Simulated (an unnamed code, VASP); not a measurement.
## One calculation of W, two programs

INCAR

```
SYSTEM = W
PREC = Accurate ; ENCUT = 520
EDIFF = 1E-6 ; ISMEAR = 0
SIGMA = 0.15 ; LREAL = .FALSE.
LASPH = .TRUE. ; NELM = 100
ALGO = Normal ; ISIF = 2
LWAVE = .FALSE. ; LCHARG = .FALSE.
GGA = PS ; NBANDS = 13
```

The input KPOINTS:

```
Automatic mesh
0
G
  20 20 20
  0 0 0
```

The input POSCAR:

```
W
1.0
   -1.5174350000      1.5174350000      1.6771650000
    1.5174350000     -1.5174350000      1.6771650000
    1.5174350000      1.5174350000     -1.6771650000
W
1
Direct
    0.0000000000      0.0000000000      0.0000000000
```

Input for the unnamed code:

```yaml
crystal:
  lattice:
    - [-1.517435, 1.517435, 1.677165]
    - [1.517435, -1.517435, 1.677165]
    - [1.517435, 1.517435, -1.677165]
  atoms:
    - { symbol: W, position: [0.0, 0.0, 0.0] }
basis:
  ecutwfc: 420
kpoints:
  mp_grid: { grid: [20, 20, 20] }
hamiltonian:
  xc: pbesol
scf:
  occupations: { method: gaussian, width: 0.15 }
output:
  forces: true
  stress: true
  eigenvalues: true
```

Change from the starting cell: strain -0.050 along x and y, +0.050 along z, atoms carried along.

Alike in both runs: task single point; functional PBEsol; k mesh 20 × 20 × 20; occupations gaussian, width 0.15 eV; no spin polarisation.

```csv
,VASP,unnamed code
version,VASP 6.6.1,unnamed code
potentials or method,"VASP PAW PBE potentials, release 64 (W_sv)","scalar-relativistic, plane waves, PAW"
plane-wave cutoff (eV),520,420
valence electrons in the cell,14,14
```

The unnamed code gave:

```
gap on the k mesh at the Fermi level (eV)                     : none
pressure (GPa)                                                : 6.6
traceless stress, the component that is largest in VASP (GPa) : -19.25
```

Q: What did VASP give for the same quantities?

A: gap on the k mesh at the Fermi level (eV): none; pressure (GPa): 7.3; traceless stress, the component that is largest in VASP (GPa): -19.23.

VASP's potentials were made for PBE, not for PBEsol. A gap of «none» marks a metal or a gap that the smearing closes. With one functional, cell and mesh, what is left measures potentials, basis and numerics.

Neither program's run includes spin-orbit coupling.

Cost of the runs:

|  | unnamed code | VASP |
| --- | --- | --- |
| wall time | 3.6 s | not given |
| run on | 1 thread | 1 core |
| processor | Intel Xeon Platinum 8488C (Sapphire Rapids) | Intel Xeon Platinum 8488C (Sapphire Rapids) |
| launch command | `dft run input.yaml --threads 1 --pin off --max-ram 2560MiB --backend cpu --events-out ev --progress --plain --runs-dir out` | `mpirun -np 1 vasp_std > vasp.out` |

Each time is that of a single run on a host shared with other jobs, which can slow it. A run may also have computed things that aren't shown. The unnamed code was a development build.
